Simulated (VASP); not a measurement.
## CeCr2B2C: single point with r2SCAN

The system is CeCr2B2C.

```
Ce B Cr C
1.0
     3.76013    0.00000    0.00000
     0.00000    3.76013    0.00000
     0.00000    0.00000    4.92154
Ce B Cr C
1 2 2 1
Cartesian
  0.0000 0.0000 0.0000
  1.8801 1.8801 0.9561
  1.8801 1.8801 3.9654
  0.0000 1.8801 2.4608
  1.8801 0.0000 2.4608
  0.0000 0.0000 2.4608
```

```
Program                : VASP 6.6.1
Task                   : single point
Functional             : r2SCAN
Potentials or basis    : VASP PAW PBE potentials, release 64 (Ce, B, Cr_pv, C)
Cutoff                 : 520 eV
k mesh                 : 5 × 5 × 4
Occupations            : tetrahedron
Spin                   : no spin polarisation
Dipole correction      : no
Further INCAR settings : ALGO = Normal; EDIFF = 1e-06; NBANDS = 32
```

* Pressure: -0.9 GPa
* Largest force: 0.005 eV/Å
* Band gap on the k mesh: zero (bands 23 and 24 overlap by 0.23 eV)

Forces on the atoms (eV/Å):
```
Ce   0.000  0.000  0.000
B    0.000  0.000 -0.005
B    0.000  0.000  0.005
Cr   0.000  0.000  0.000
Cr   0.000  0.000  0.000
C    0.000  0.000  0.000
```

Stress tensor (GPa, compression positive):
```
-1.00  0.00  0.00
 0.00 -1.00  0.00
 0.00  0.00 -0.58
```

Levels at points of the mesh, in eV from the Fermi level:
| k point | band 19 | band 20 | band 21 | band 22 | band 23 | band 24 | band 25 | band 26 | band 27 | band 28 |
| --- | --- | --- | --- | --- | --- | --- | --- | --- | --- | --- |
| (0.00, 0.00, 0.00) | -2.30 | -1.58 | -0.81 | -0.57 | -0.01 | -0.01 | 0.45 | 0.45 | 0.72 | 0.87 |
| (0.00, 0.00, 0.50) | -2.39 | -1.32 | -0.45 | -0.12 | -0.12 | 0.01 | 0.81 | 1.11 | 1.11 | 1.12 |

It took 3.7 min on 1 thread of Intel(R) Xeon(R) Platinum 8124M CPU @ 3.00GHz (Skylake/Cascade Lake) (shared host), peak memory 0.22 GiB.

Caveat: the PAW data sets were made with another functional, which shifts forces and pressure a little; spin-orbit coupling is left out, which moves the levels of the heavy elements; the run has no spin polarisation; semilocal functionals describe open f shells poorly, which spoils levels, moments and volumes; tetrahedron occupations give inexact forces and stress in metals. Spin polarisation is off, so any magnetic state and its effect on volume and gap are missing.
